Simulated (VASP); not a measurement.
# NbTe (P-6m2) in VASP: a series of runs

Aim: see how the results for NbTe move with the level of theory and the settings. Levels: r2SCAN, revPBE+D4+U, PBEsol. Tasks: single point, relaxation of cell and atoms.

Program: VASP 6.6.1. These are calculated values, not measurements. Logs are shortened: lines on timing, memory, paths and dates and some standing lists are left out, and cuts for length are marked.

**1. The cell of the first run**

It takes space group P-6m2 (No. 187, hexagonal). Conventional cell: a = 3.703 Å, b = 3.703 Å, c = 3.694 Å, α = 90.00°, β = 90.00°, γ = 120.00°. Te (site symmetry -6m2) has 6 Nb at 2.83 Å and 8 Te at 3.69 to 3.70 Å within 3.8 Å. Within 3.8 Å of Nb (site symmetry -6m2) lie 6 Te at 2.83 Å and 8 Nb at 3.69 to 3.70 Å.

**2. Single point, r2SCAN, non-collinear spin, zero start, spin-orbit coupling**

POSCAR reads:

```
NbTe
1.0
    3.7029743866      0.0000000000      0.0000000000
   -1.8514871933      3.2068698884      0.0000000000
    0.0000000000      0.0000000000      3.6942110000
Te Nb
1 1
Direct
    0.6666666667      0.3333333333      0.0000000000
    0.0000000000      0.0000000000      0.5000000000
```

INCAR.step1 reads:

```
PREC = Accurate
ENCUT = 520
ISMEAR = 1
SIGMA = 0.05
LREAL = F
LASPH = T
NELM = 150
LNONCOLLINEAR = T
MAGMOM = 0 0 0 0 0 0
LSORBIT = T
GGA_COMPAT = F
LMAXMIX = 4
NBANDS = 31
GGA = PE
ALGO = Normal
EDIFF = 1E-4
LWAVE = T
LCHARG = F
```

INCAR.step2 reads:

```
PREC = Accurate
ENCUT = 520
EDIFF = 1E-7
ISMEAR = 1
SIGMA = 0.05
LREAL = F
LASPH = T
NELM = 150
ALGO = Normal
ISIF = 2
LWAVE = F
LCHARG = F
LNONCOLLINEAR = T
MAGMOM = 0 0 0 0 0 0
LORBIT = 11
LSORBIT = T
GGA_COMPAT = F
LORBMOM = T
LMAXMIX = 4
METAGGA = R2SCAN
LMIXTAU = T
NBANDS = 31
ISTART = 1
```

KPOINTS reads:

```
regular mesh
0
Gamma
  7 7 6
```

Potentials or basis: VASP PAW PBE potentials, release 64 (Te, Nb_sv).

The run is started by

```console
> cat potpaw_PBE.64/Te/POTCAR potpaw_PBE.64/Nb_sv/POTCAR > POTCAR
> cp INCAR.step1 INCAR
> mpirun -np 1 vasp_ncl > vasp.out
> cp INCAR.step2 INCAR
> mpirun -np 1 vasp_ncl > vasp.out
```

OUTCAR:

```text
PREC = Accurate
   ENCUT = 520
   EDIFF = 1E-7
   ISMEAR = 1
   LREAL = F
   LASPH = T
   NELM = 150
   ISIF = 2
   LNONCOLLINEAR = T
   LORBIT = 11
   LSORBIT = T
   METAGGA = R2SCAN
   ISTART = 1

 ion  position               nearest neighbor table
   1  0.667  0.333  0.000-   2 2.83   2 2.83   2 2.83   2 2.83   2 2.83   2 2.83
   2  0.000  0.000  0.500-   1 2.83   1 2.83   1 2.83   1 2.83   1 2.83   1 2.83

  LATTYP: Found a hexagonal cell.
 ALAT       =     3.7029743866
 C/A-ratio  =     0.9976334196

  Lattice vectors:

 A1 = (   3.7029743866,   0.0000000000,   0.0000000000)
 A2 = (  -1.8514871933,   3.2068698884,   0.0000000000)
 A3 = (   0.0000000000,   0.0000000000,   3.6942110000)

Analysis of symmetry for initial positions (statically):
=====================================================================
 Subroutine PRICEL returns:
 Original cell was already a primitive cell.

 Routine SETGRP: Setting up the symmetry group for a
 hexagonal supercell.

 Subroutine GETGRP returns: Found 12 space group operations
 (whereof 12 operations were pure point group operations)
 out of a pool of 24 trial point group operations.

The static configuration has the point symmetry D_3h.

Analysis of symmetry for dynamics (positions and initial velocities):
=====================================================================
 Subroutine PRICEL returns:
 Original cell was already a primitive cell.

 Routine SETGRP: Setting up the symmetry group for a
 hexagonal supercell.

 Subroutine GETGRP returns: Found 12 space group operations
 (whereof 12 operations were pure point group operations)
 out of a pool of 24 trial point group operations.

The dynamic configuration has the point symmetry D_3h.

Analysis of structural, dynamic, and magnetic symmetry:
=====================================================================
 Subroutine PRICEL returns:
 Original cell was already a primitive cell.

 Routine SETGRP: Setting up the symmetry group for a
 hexagonal supercell.

 Subroutine GETGRP returns: Found 12 space group operations
 (whereof 12 operations were pure point group operations)
 out of a pool of 24 trial point group operations.

The overall configuration has the point symmetry D_3h.

 Subroutine INISYM returns: Found 12 space group operations
 (whereof 12 operations are pure point group operations),
 and found     1 'primitive' translations

----------------------------------------------------------------------------------------

                                     Primitive cell

  volume of cell :      43.8686

  direct lattice vectors                    reciprocal lattice vectors
     3.702974387  0.000000000  0.000000000     0.270053178  0.155915275  0.000000000
    -1.851487193  3.206869888  0.000000000     0.000000000  0.311830550  0.000000000
     0.000000000  0.000000000  3.694211000     0.000000000  0.000000000  0.270693796

  length of vectors
     3.702974387  3.702974387  3.694211000     0.311830550  0.311830550  0.270693796

  position of ions in fractional coordinates (direct lattice)
     0.666666667  0.333333333  0.000000000
     0.000000000  0.000000000  0.500000000

  ion indices of the primitive-cell ions
   primitive index   ion index
                 1           1
                 2           2

----------------------------------------------------------------------------------------

 KPOINTS: regular mesh

Automatic generation of k-mesh.
 Grid dimensions read from file:
 generate k-points for:    7    7    6

 Generating k-lattice:

  Cartesian coordinates                     Fractional coordinates (reciprocal lattice)
     0.038579025  0.022273611  0.000000000     0.142857143  0.000000000  0.000000000
     0.000000000  0.044547221  0.000000000     0.000000000  0.142857143  0.000000000
     0.000000000  0.000000000  0.045115633     0.000000000  0.000000000  0.166666667

  Length of vectors
     0.044547221  0.044547221  0.045115633

  Shift w.r.t. Gamma in fractional coordinates (k-lattice)
     0.000000000  0.000000000  0.000000000

 Subroutine IBZKPT returns following result:
 ===========================================

 Found     48 irreducible k-points:

 Following reciprocal coordinates:
            Coordinates               Weight
  0.000000  0.000000  0.000000      1.000000
  0.142857 -0.000000  0.000000      3.000000
 -0.142857  0.000000  0.000000      3.000000
  0.285714 -0.000000  0.000000      3.000000
 -0.285714  0.000000  0.000000      3.000000
  0.428571  0.000000  0.000000      3.000000
[... 16 lines left out ...]
  0.428571  0.142857  0.166667     12.000000
  0.285714  0.285714  0.166667     12.000000
 [... further k-points ...]
[... 25 lines left out ...]
   ISYM   =      2    0-nonsym 1-usesym 2-fastsym
   POTIM  = 0.5000    time-step for ionic-motion
   TEBEG  =    0.0;   TEEND  =   0.0 temperature during run
   PSTRESS=    0.0 pullay stress
   NELECT =      19.0000    total number of electrons
   NUPDOWN=      -1.0000    fix difference up-down
   EMIN   =  10.00;   EMAX   =-10.00  energy-range for DOS
   EFERMI =   0.00;   METHOD = LEGACY
   ISMEAR =     1;   SIGMA  =   0.05  broadening in eV -4-tet -1-fermi 0-gaus
   EFERMI_NEDOS =   21; number of points for ismear=-14 and -15
   IALGO  =     38    algorithm
   IMIX   =      4    mixing-type and parameters
     AMIX     =   0.40;   BMIX     =  1.00
     AMIX_MAG =   1.60;   BMIX_MAG =  1.00
  volume/ion in A,a.u.               =      21.93       148.02
  Fermi-wavevector in a.u.,A,eV,Ry     =   1.238630  2.340671 20.874103  1.534203
  Thomas-Fermi vector in A             =   2.373147
   LORBIT       =     11    0 simple, 1 ext, 2 COOP (PROOUT), +10 PAW based schemes
   METAGGA = R2SCAN    functional components
   LHFCALC =     F    Hartree Fock is set to
   AEXX    =    0.0000 exact exchange contribution
   IVDW    =     0    specifies the selected vdW correction
   LEPSILON=     F    determine dielectric tensor
   LRPA    =     F    only Hartree local field effects (RPA)
 Methfessel and Paxton  Order N= 1 SIGMA  =   0.05
  energy-cutoff  :      520.00
  volume of cell :       43.87
 maximum number of plane-waves:      2388
   NGX = 13   NGY = 13   NGZ = 13

 number of electron      18.9999998 magnetization      -0.0000000     -0.0000000      0.0000000

 number of electron      18.9999998 magnetization      -0.0000000     -0.0000000     -0.0000000

 number of electron      18.9999998 magnetization       0.0000000      0.0000000      0.0000000

 number of electron      18.9999998 magnetization       0.0000000     -0.0000000      0.0000000

 Free energy of the ion-electron system (eV)
  ---------------------------------------------------
  ext. energy  EPLUGINS =         0.00000000
  ---------------------------------------------------
  free energy    TOTEN  =       -50.83030964 eV

  energy without entropy =      -50.83059916  energy(sigma->0) =      -50.83040615

 E-fermi :  11.0232     XC(G=0): -11.9985

 val. band max:       10.9906255606   @ k =   0.1429   0.1429   0.5000
 cond. band min:      11.0422196475   @ k =   0.0000   0.0000   0.3333
 fundamental gap:      0.0515940868
 Fermi energy:        11.0232457424

 k-point     1 :       0.0000    0.0000    0.0000
  band No.  band energies     occupation
      1     -46.4098      1.00000
      2     -46.4098      1.00000
      3     -23.1561      1.00000
      4     -23.1561      1.00000
      5     -21.1652      1.00000
      6     -21.1652      1.00000
[... 805 lines left out ...]
     30      18.0605      0.00000
     31      19.7277      0.00000

 [... further k-points ...]
[... 5 lines left out ...]
  --------------------------------------------------------------------------------------
  -------------------------------------------------------------------------------------
  Total       -0.4154735     -0.4154735     -0.4563843      0.0000000     -0.0000000     -0.0000000
  in kB      -15.1740026    -15.1740026    -16.6681536      0.0000000     -0.0000000     -0.0000000
  external PRESSURE =     -15.6720530 kB  Pullay stress =       0.0000000 kB

 VOLUME and BASIS-vectors are now :
 -----------------------------------------------------------------------------
  energy-cutoff  :      520.00
  volume of cell :       43.87
      direct lattice vectors                 reciprocal lattice vectors
     3.702974387  0.000000000  0.000000000     0.270053178  0.155915275  0.000000000
    -1.851487193  3.206869888  0.000000000     0.000000000  0.311830550  0.000000000
     0.000000000  0.000000000  3.694211000     0.000000000  0.000000000  0.270693796

 POSITION                                       TOTAL-FORCE (eV/Angst)
 -----------------------------------------------------------------------------------
      1.85149      1.06896      0.00000         0.000000     -0.000000      0.000000
      0.00000      0.00000      1.84711        -0.000000      0.000000      0.000000
 -----------------------------------------------------------------------------------
    total drift:                               -0.000000      0.000000      0.000000

  FREE ENERGIE OF THE ION-ELECTRON SYSTEM (eV)
  ---------------------------------------------------
  free  energy   TOTEN  =       -50.8303096436 eV

  energy  without entropy=      -50.8305991647  energy(sigma->0) =      -50.83040615

 orbital moment (x)

 # of ion     p       d       tot
 ----------------------------------------
  1         0.000  -0.000   0.000
  2        -0.000   0.000   0.000
 ----------------------------------------
            0.000   0.000   0.000

 orbital moment (y)

 # of ion     p       d       tot
 ----------------------------------------
  1        -0.000  -0.000  -0.000
  2         0.000  -0.000  -0.000
 ----------------------------------------
           -0.000  -0.000  -0.000

 orbital moment (z)

 # of ion     p       d       tot
 ----------------------------------------
  1         0.000   0.000   0.000
  2         0.000   0.000   0.000
 ----------------------------------------
            0.000   0.000   0.000

 Spin-Orbit-Coupling matrix elements

 Ion:    1  E_soc:     -0.1708050
 l=   1
     0.0000000    -0.0278031    -0.0289933
    -0.0278031     0.0000000    -0.0278031
    -0.0289933    -0.0278031     0.0000000
 l=   2
     0.0000000    -0.0000586     0.0000000    -0.0000586    -0.0001900
    -0.0000586     0.0000000    -0.0001661    -0.0000463    -0.0000586
     0.0000000    -0.0001661     0.0000000    -0.0001661     0.0000000
    -0.0000586    -0.0000463    -0.0001661     0.0000000    -0.0000586
    -0.0001900    -0.0000586     0.0000000    -0.0000586     0.0000000
 l=   3
     0.0000000     0.0000000     0.0000000     0.0000000     0.0000000     0.0000000     0.0000000
     0.0000000     0.0000000     0.0000000     0.0000000     0.0000000     0.0000000     0.0000000
     0.0000000     0.0000000     0.0000000     0.0000000     0.0000000     0.0000000     0.0000000
     0.0000000     0.0000000     0.0000000     0.0000000     0.0000000     0.0000000     0.0000000
     0.0000000     0.0000000     0.0000000     0.0000000     0.0000000     0.0000000     0.0000000
     0.0000000     0.0000000     0.0000000     0.0000000     0.0000000     0.0000000     0.0000000
     0.0000000     0.0000000     0.0000000     0.0000000     0.0000000     0.0000000     0.0000000

 Ion:    2  E_soc:     -0.1703126
 l=   1
     0.0000000    -0.0257126    -0.0257911
    -0.0257126     0.0000000    -0.0257126
    -0.0257911    -0.0257126     0.0000000
 l=   2
     0.0000000    -0.0005334     0.0000000    -0.0005334    -0.0025414
    -0.0005334     0.0000000    -0.0013521    -0.0005606    -0.0005334
     0.0000000    -0.0013521     0.0000000    -0.0013521     0.0000000
    -0.0005334    -0.0005606    -0.0013521     0.0000000    -0.0005334
    -0.0025414    -0.0005334     0.0000000    -0.0005334     0.0000000
 l=   3
     0.0000000     0.0000000     0.0000000     0.0000000     0.0000000     0.0000000     0.0000000
     0.0000000     0.0000000     0.0000000     0.0000000     0.0000000     0.0000000     0.0000000
     0.0000000     0.0000000     0.0000000     0.0000000     0.0000000     0.0000000     0.0000000
     0.0000000     0.0000000     0.0000000     0.0000000     0.0000000     0.0000000     0.0000000
     0.0000000     0.0000000     0.0000000     0.0000000     0.0000000     0.0000000     0.0000000
     0.0000000     0.0000000     0.0000000     0.0000000     0.0000000     0.0000000     0.0000000
     0.0000000     0.0000000     0.0000000     0.0000000     0.0000000     0.0000000     0.0000000

 total charge

# of ion       s       p       d       tot
------------------------------------------
    1        1.334   2.101   0.124   3.559
    2        2.115   5.972   2.557  10.644
--------------------------------------------------
tot          3.450   8.073   2.681  14.203

 magnetization (x)

# of ion       s       p       d       tot
------------------------------------------
    1        0.000   0.000   0.000   0.000
    2        0.000  -0.000   0.000  -0.000
--------------------------------------------------
tot          0.000   0.000   0.000   0.000

 magnetization (y)

# of ion       s       p       d       tot
------------------------------------------
    1        0.000   0.000  -0.000   0.000
    2        0.000   0.000   0.000   0.000
--------------------------------------------------
tot          0.000   0.000  -0.000   0.000

 magnetization (z)

# of ion       s       p       d       tot
------------------------------------------
    1       -0.000  -0.000   0.000  -0.000
    2        0.000  -0.000  -0.000  -0.000
--------------------------------------------------
tot         -0.000  -0.000   0.000  -0.000
```

Wall time 14 min (1 thread of Intel Xeon Platinum 8259CL at 2.50GHz (Skylake/Cascade Lake), shared host); peak memory 0.35 GiB.

Results:

| Property | Result |
| --- | --- |
| Free energy | -50.8303 eV |
| Pressure | -1.6 GPa |
| Net moment | 0.00 μB per cell |
| Valence electrons inside the program's atomic spheres | Te 3.56; Nb 10.64 |

Stress tensor (GPa, compression positive):
```
-1.52  0.00  0.00
 0.00 -1.52  0.00
 0.00  0.00 -1.67
```

Moments on the atoms (μB; x, y, z):
```
Te  0.00 0.00 0.00
Nb  0.00 0.00 0.00
```

Caveat: the PAW data sets were made with another functional, which shifts forces and pressure a little.

**3. Single point, r2SCAN, non-collinear spin, zero start, spin-orbit coupling**

POSCAR is that of step 2.

INCAR.step1 reads:

```
SYSTEM = NbTe
PREC = Accurate
ENCUT = 520
ISMEAR = 1
SIGMA = 0.05
LREAL = .False.
LASPH = .True.
NELM = 150
MAGMOM = 0 0 0 0 0 0
LSORBIT = .True.
GGA_COMPAT = .False.
LMAXMIX = 4
NBANDS = 31
GGA = PE
ALGO = Normal
EDIFF = 1E-4
LWAVE = .True.
LCHARG = .False.
```

INCAR.step2 reads:

```
SYSTEM = NbTe
PREC = Accurate
ENCUT = 520
EDIFF = 1E-6
ISMEAR = 1
SIGMA = 0.05
LREAL = .False.
LASPH = .True.
NELM = 150
ALGO = Normal
ISIF = 2
LWAVE = .False.
LCHARG = .True.
MAGMOM = 0 0 0 0 0 0
LORBIT = 11
LSORBIT = .True.
GGA_COMPAT = .False.
LORBMOM = .True.
LMAXMIX = 4
METAGGA = R2SCAN
LMIXTAU = .True.
LVHAR = .True.
NBANDS = 31
ISTART = 1
```

KPOINTS reads:

```
Automatic mesh
0
Gamma
  7 7 6
  0 0 0
```

Potentials or basis: VASP PAW PBE potentials, release 64 (Te, Nb_sv).

The run is started by

```console
> cat potpaw_PBE.64/Te/POTCAR potpaw_PBE.64/Nb_sv/POTCAR > POTCAR
> cp INCAR.step1 INCAR
> mpirun -np 1 vasp_ncl > vasp.out
> cp INCAR.step2 INCAR
> mpirun -np 1 vasp_ncl > vasp.out
```

OUTCAR:

```text
SYSTEM = NbTe
   PREC = Accurate
   ENCUT = 520
   EDIFF = 1E-6
   ISMEAR = 1
   LREAL = .False.
   LASPH = .True.
   NELM = 150
   ISIF = 2
   LORBIT = 11
   LSORBIT = .True.
   METAGGA = R2SCAN
   ISTART = 1

 ion  position               nearest neighbor table
   1  0.667  0.333  0.000-   2 2.83   2 2.83   2 2.83   2 2.83   2 2.83   2 2.83
   2  0.000  0.000  0.500-   1 2.83   1 2.83   1 2.83   1 2.83   1 2.83   1 2.83

  LATTYP: Found a hexagonal cell.
 ALAT       =     3.7029743866
 C/A-ratio  =     0.9976334196

  Lattice vectors:

 A1 = (   3.7029743866,   0.0000000000,   0.0000000000)
 A2 = (  -1.8514871933,   3.2068698884,   0.0000000000)
 A3 = (   0.0000000000,   0.0000000000,   3.6942110000)

Analysis of symmetry for initial positions (statically):
=====================================================================
 Subroutine PRICEL returns:
 Original cell was already a primitive cell.

 Routine SETGRP: Setting up the symmetry group for a
 hexagonal supercell.

[... 1080 lines left out ...]
 l=   3
     0.0000000     0.0000000     0.0000000     0.0000000     0.0000000     0.0000000     0.0000000
     0.0000000     0.0000000     0.0000000     0.0000000     0.0000000     0.0000000     0.0000000
     0.0000000     0.0000000     0.0000000     0.0000000     0.0000000     0.0000000     0.0000000
     0.0000000     0.0000000     0.0000000     0.0000000     0.0000000     0.0000000     0.0000000
     0.0000000     0.0000000     0.0000000     0.0000000     0.0000000     0.0000000     0.0000000
     0.0000000     0.0000000     0.0000000     0.0000000     0.0000000     0.0000000     0.0000000
     0.0000000     0.0000000     0.0000000     0.0000000     0.0000000     0.0000000     0.0000000

 Ion:    2  E_soc:     -0.1703142
 l=   1
     0.0000000    -0.0257128    -0.0257912
    -0.0257128     0.0000000    -0.0257128
    -0.0257912    -0.0257128     0.0000000
 l=   2
     0.0000000    -0.0005335     0.0000000    -0.0005335    -0.0025414
    -0.0005335     0.0000000    -0.0013522    -0.0005606    -0.0005335
     0.0000000    -0.0013522     0.0000000    -0.0013522     0.0000000
    -0.0005335    -0.0005606    -0.0013522     0.0000000    -0.0005335
    -0.0025414    -0.0005335     0.0000000    -0.0005335     0.0000000
 l=   3
     0.0000000     0.0000000     0.0000000     0.0000000     0.0000000     0.0000000     0.0000000
     0.0000000     0.0000000     0.0000000     0.0000000     0.0000000     0.0000000     0.0000000
     0.0000000     0.0000000     0.0000000     0.0000000     0.0000000     0.0000000     0.0000000
     0.0000000     0.0000000     0.0000000     0.0000000     0.0000000     0.0000000     0.0000000
     0.0000000     0.0000000     0.0000000     0.0000000     0.0000000     0.0000000     0.0000000
     0.0000000     0.0000000     0.0000000     0.0000000     0.0000000     0.0000000     0.0000000
     0.0000000     0.0000000     0.0000000     0.0000000     0.0000000     0.0000000     0.0000000

 total charge

# of ion       s       p       d       tot
------------------------------------------
    1        1.334   2.101   0.124   3.559
    2        2.115   5.972   2.557  10.645
--------------------------------------------------
tot          3.450   8.073   2.681  14.203

 magnetization (x)

# of ion       s       p       d       tot
------------------------------------------
    1        0.000   0.000  -0.000  -0.000
    2        0.000   0.000   0.000   0.000
--------------------------------------------------
tot          0.000   0.000   0.000   0.000

 magnetization (y)

# of ion       s       p       d       tot
------------------------------------------
    1       -0.000   0.000   0.000   0.000
    2        0.000   0.000  -0.000  -0.000
--------------------------------------------------
tot          0.000   0.000  -0.000  -0.000

 magnetization (z)

# of ion       s       p       d       tot
------------------------------------------
    1       -0.000   0.000  -0.000  -0.000
    2        0.000   0.000   0.000   0.000
--------------------------------------------------
tot         -0.000   0.000   0.000  -0.000
```

Wall time 10 min (1 thread of Intel Xeon Platinum 8259CL at 2.50GHz (Skylake/Cascade Lake), shared host); peak memory 0.34 GiB.

Results:

| Item | Value |
| --- | --- |
| Free energy | -50.8303 eV |
| Pressure | -1.6 GPa |
| Net moment | 0.00 μB per cell |
| Valence electrons inside the program's atomic spheres | Te 3.56; Nb 10.64 |

Stress tensor (GPa, compression positive):
```
-1.52  0.00  0.00
 0.00 -1.52  0.00
 0.00  0.00 -1.67
```

Moments on the atoms (μB; x, y, z):
```
Te  0.00 0.00 0.00
Nb  0.00 0.00 0.00
```

Caveat: the PAW data sets were made with another functional, which shifts forces and pressure a little.

[end of part 1 of 2]
